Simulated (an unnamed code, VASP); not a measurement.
# Ni2OsI in VASP and in the unnamed code

File INCAR:

```
PREC     = Accurate       # precision mode
ENCUT    = 600            # plane-wave cutoff, eV
EDIFF    = 1E-6           # SCF threshold, eV
ISMEAR   = -1             # smearing method
SIGMA    = 0.1            # smearing width, eV
LREAL    = F              # projectors in reciprocal space
LASPH    = T              # aspherical terms in the spheres
NELM     = 120            # most SCF steps
ALGO     = Normal         # electronic algorithm
ISIF     = 2              # what is computed and relaxed
LWAVE    = F              # write WAVECAR
LCHARG   = T              # write CHGCAR
GGA      = PE             # functional
LELF     = T              # ELF
LVHAR    = T            
NBANDS   = 45             # bands
GGA_COMPAT= F
```

The input KPOINTS:

```
regular mesh
0
Gamma
  5 9 5
```

The input POSCAR:

```
Ni2OsI
1.0
    6.4513300000      0.0000000000      0.0000000000
    0.0000000000      3.9563750000      0.0000000000
    0.0000350000      0.0000000000      6.6704970000
Ni I Os
4 2 2
Direct
    0.5330200000      0.0000000000      0.7436300000
    0.9982400000      0.5000000000      0.7563400000
    0.5330200000      0.0000000000      0.2563800000
    0.9982400000      0.5000000000      0.2436600000
    0.1738600000      0.0000000000      0.5000000000
    0.3570000000      0.5000000000      0.0000000000
    0.6809100000      0.5000000000      0.5000000000
    0.8507200000      0.0000000000      0.0000000000
```

Input for the unnamed code:

```yaml
crystal:
  lattice:
    - [6.45133, 0.0, 0.0]
    - [0.0, 3.956375, 0.0]
    - [3.5e-05, 0.0, 6.670497]
  atoms:
    - { symbol: Ni, position: [0.53302, 0.0, 0.74363] }
    - { symbol: Ni, position: [0.99824, 0.5, 0.75634] }
    - { symbol: Ni, position: [0.53302, 0.0, 0.25638] }
    - { symbol: Ni, position: [0.99824, 0.5, 0.24366] }
    - { symbol: I, position: [0.17386, 0.0, 0.5] }
    - { symbol: I, position: [0.357, 0.5, 0.0] }
    - { symbol: Os, position: [0.68091, 0.5, 0.5] }
    - { symbol: Os, position: [0.85072, 0.0, 0.0] }
  symmetry: { tolerance: 0.0003 }
kpoints:
  mp_grid: { grid: [5, 9, 5], shift: [0, 0, 0] }
  band_path:
    path:
      - [0.0, 0.0, 0.0]
      - [0.0, -0.5, 0.0]
      - [-2.54e-06, -0.5, -0.5]
      - [-2.54e-06, 0.0, -0.5]
      - [0.0, 0.0, 0.0]
      - [0.5, 0.0, 0.0]
      - [0.5, -0.5, 0.0]
      - [0.49999746, -0.5, -0.5]
      - [0.49999746, 0.0, -0.5]
      - [0.5, 0.0, 0.0]
      - [0.0, -0.5, 0.0]
    npoints: 6
magnetization:
  spin_polarized: false
scf:
  occupations: { method: fermi_dirac }
  lower_state_search: "off"
  max_iter: 200
hamiltonian:
  pseudopotentials: { kind: paw }
  xc: pbe
basis:
  ecutwfc: 420
  fft_grid_basis: typed
output:
  forces: true
  stress: true
  eigenvalues: true
  populations: true
  elf: true
  write_potential: true
  volumetric_format: npy
  dos:
    e_range: [-12, 8]
    de: 0.05
    projected: { site_lists: { I: [I], Ni: [Ni], Os: [Os] } }
checkpoint:
  read: saved_state
```

Alike in both runs: task single point; functional PBE; k mesh 5 × 9 × 5; no spin polarisation.

```csv
,VASP,unnamed code
version,VASP 6.6.1,unnamed code
potentials or method,"VASP PAW PBE potentials, release 64 (Ni, I, Os)",PAW plane waves
plane-wave cutoff (eV),600,420
occupations,"fermi-dirac, width 0.1 eV",fermi-dirac
valence electrons in the cell,70,138
```

The unnamed code gave:

- pressure (GPa): -16.5
- traceless stress, the component that is largest in VASP (GPa): 4.20
- rms of the force components (eV/Å): 0.701

Estimate VASP's values.

pressure (GPa): -16.5; traceless stress, the component that is largest in VASP (GPa): 4.13; rms of the force components (eV/Å): 0.690.

Atom by atom the forces differ by 0.012 eV/Å (rms over components). VASP's potentials hold 70 valence electrons a cell and the unnamed code's 138, so a difference there can come from the potentials and not from the codes. The unnamed code's warnings: structure snapped to symmetry.

Neither program's run includes spin-orbit coupling.
